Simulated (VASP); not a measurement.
Runs of VASP 6.6.1 on HfN. The structure is that of space group Fm-3m (No. 225), or close to it. The cells are those of the table. 

```tsv
task	cell	gap on the mesh (eV)	pressure (GPa)
single point	a = 3.165 Å, angles 60.0°, 2 atoms	none	2.6
relaxation of cell and atoms	relaxed to 20 GPa from a = 3.190 Å, angles 60.0°, 2 atoms	none	20.0
single point	a = 3.092 Å, angles 60.0°, 2 atoms	none	(a)
relaxation of cell and atoms	relaxed to 5 GPa from a = 3.190 Å, angles 60.0°, 2 atoms	none	5.0
relaxation of cell and atoms	relaxed from a = 3.190 Å, angles 60.0°, 2 atoms	none	0.0
single point	a = 3.149 Å, angles 60.0°, 2 atoms	none	7.6
relaxation of cell and atoms	relaxed to 10 GPa from a = 3.190 Å, angles 60.0°, 2 atoms	none	9.9
relaxation of cell and atoms	relaxed to 30 GPa from a = 3.190 Å, angles 60.0°, 2 atoms	none	30.0
```

Alike in all rows: level PBEsol; potentials or basis VASP PAW PBE potentials, release 64 (Hf_pv, N); no spin polarisation; k mesh 10 × 10 × 10; cutoff (eV) 600; smearing fermi-dirac 0.05 eV.

Problem. Fill in the values left out.

Solution. (a) 27.6.

Caveats: the PAW data sets were made with another functional, which shifts forces and pressure a little; spin-orbit coupling is left out, which moves the levels of the heavy elements; an odd number of electrons without spin polarisation forces a metal; a magnetic or distorted state may lie lower; the cell is relaxed towards a set pressure, so the run minimises the enthalpy, not the energy (at least some runs); the cell stands under pressure (at least some runs).

A k mesh can miss the band edges, and the runs leave out spin-orbit coupling on Hf.

A gap of «none» marks levels without a gap at the run's occupations.

Wall time of the runs with 2 atoms in the input: PBEsol single point (3 runs), 31 to 37 s each; PBEsol cell relaxation (5 runs), 71 s to 1.8 min each. They ran on one MPI rank of Intel Xeon 8259CL. Launch command: `mpirun -np 1 vasp_std > vasp.out`. Each time covers all that its run computed. The hosts were shared with other jobs, which can slow a run.
